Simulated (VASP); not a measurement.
A run of VASP 6.6.1 is set up as follows.

Contents of INCAR:

```
SYSTEM = K
ALGO = Normal
EDIFF = 1E-6
ENCUT = 500
GGA = PS
GGA_COMPAT = .FALSE.
ISIF = 2
ISMEAR = -1
LASPH = .TRUE.
LCHARG = .FALSE.
LREAL = .FALSE.
LWAVE = .FALSE.
NBANDS = 20
NELM = 120
PREC = Accurate
SIGMA = 0.08
```

File KPOINTS:

```
k-points
0
G
  6 6 9
  0 0 0
```

File POSCAR:

```
K
1.0
    5.8928538681      0.0000000000      0.0000000000
   -2.9464269341      5.1033611506      0.0000000000
    0.0000000000      0.0000000000      3.5241181206
K
3
Direct
    0.0000000000      0.0000000000      0.0000000000
    0.3333333333      0.6666666667      0.5000000000
    0.6666666667      0.3333333333      0.5000000000
```

Potentials or basis: VASP PAW PBE potentials, release 64 (K_sv).

Command:

```console
$ cat potpaw_PBE.64/K_sv/POTCAR > POTCAR
$ mpirun -np 1 vasp_std > vasp.out
```

Question: Estimate the pressure.

Answer: 9.1 GPa.

Question: Estimate the band gap on the k mesh.

Answer: Zero (an odd number of electrons rules out a gap without spin polarisation).

Caveat: the cell stands under pressure; the PAW data sets were made with another functional, which shifts forces and pressure a little.

The PBEsol single point behind this (3 atoms in its input) needed 33 s of wall time on one MPI rank of Intel Xeon 8481C. The host was shared, so the time is rough.
